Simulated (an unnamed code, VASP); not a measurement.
# B2SbAs in VASP and in the unnamed code

The input INCAR:

```
SYSTEM = B2SbAs
PREC = Accurate
ENCUT = 520
EDIFF = 1E-6
ISMEAR = -1
SIGMA = 0.02
LREAL = .False.
LASPH = .True.
NELM = 150
ALGO = Normal
ISIF = 2
LWAVE = .False.
LCHARG = .False.
MAGMOM = 0 0 0 0 0 0 0 0 0 0 0 0
LORBIT = 11
LSORBIT = .True.
GGA_COMPAT = .False.
LORBMOM = .True.
GGA = PE
NBANDS = 30
```

File KPOINTS:

```
Automatic mesh
0
Gamma
  8 8 6
  0 0 0
```

File POSCAR:

```
B2SbAs
1.0
    3.5470589530      0.0000000000      0.0000000000
    0.0000000000      3.5470589530      0.0000000000
    0.0000000000      0.0000000000      5.0342303825
As B Sb
1 2 1
Direct
    0.0000000000      0.0000000000      0.0000000000
    0.0000000000      0.5000000000      0.7698922568
    0.5000000000      0.0000000000      0.2301077432
    0.5000000000      0.5000000000      0.5000000000
```

Input for the unnamed code:

```yaml
crystal:
  lattice:
    - [3.547058953, 0.0, 0.0]
    - [0.0, 3.547058953, 0.0]
    - [0.0, 0.0, 5.0342303825]
  atoms:
    - { symbol: As, position: [0.0, 0.0, 0.0] }
    - { symbol: B, position: [0.0, 0.5, 0.7698922568] }
    - { symbol: Sb, position: [0.5, 0.5, 0.5] }
    - { symbol: B, position: [0.5, 0.0, 0.2301077432] }
kpoints:
  mp_grid: { grid: [8, 8, 6] }
  band_path:
    path:
      - [0.0, 0.0, 0.0]
      - [0.0, 0.5, 0.0]
      - [0.5, 0.5, 0.0]
      - [0.0, 0.0, 0.5]
      - [0.0, 0.5, 0.5]
      - [0.5, 0.5, 0.5]
      - [0.0, 0.0, 0.1875]
    npoints: 1
hamiltonian:
  xc: pbe
scf:
  occupations: { method: fermi_dirac, width: 0.02 }
  n_extra_bands: 10
magnetization:
  noncollinear: true
  spin_orbit: true
output:
  forces: true
  stress: true
  eigenvalues: true
```

Alike in both runs: task single point; functional PBE; k mesh 8 × 8 × 6; occupations fermi-dirac, width 0.02 eV; non-collinear spin, spin-orbit coupling.

|  | VASP | unnamed code |
| --- | --- | --- |
| version | VASP 6.6.1 | unnamed code |
| potentials or method | VASP PAW PBE potentials, release 64 (As, B, Sb) | plane waves, PAW |
| plane-wave cutoff (eV) | 520 | 420 |
| valence electrons in the cell | 16 | 36 |

|  | VASP | unnamed code | unnamed code less VASP |
| --- | --- | --- | --- |
| pressure (GPa) | 2.2 | 1.6 | -0.60 |
| rms of the force components (eV/Å) | 0.029 | 0.012 | -0.0171 |
| net moment per atom (μB) | 0.00 | 0.00 | 0.000 |

The functional is the same, so the differences come from potentials, cutoffs and numerics. VASP's potentials hold 16 valence electrons a cell and the unnamed code's 36, so a difference there can come from the potentials and not from the codes.

Time and hardware:

|  | VASP | unnamed code |
| --- | --- | --- |
| wall time | not given | 30 s |
| run on | 1 core | 2 threads |
| processor | AMD EPYC 7R43 (Zen 3) | not recorded |
| launch command | `mpirun -np 1 vasp_ncl > vasp.out` | `dft run input.yaml --threads 2 --pin off --max-ram 2211MiB --backend cpu --events-out ev --progress --plain --runs-dir out` |

Each time is that of a single run on a host shared with other jobs, which can slow it. A run may also have computed things that aren't shown. The unnamed code was a development build.
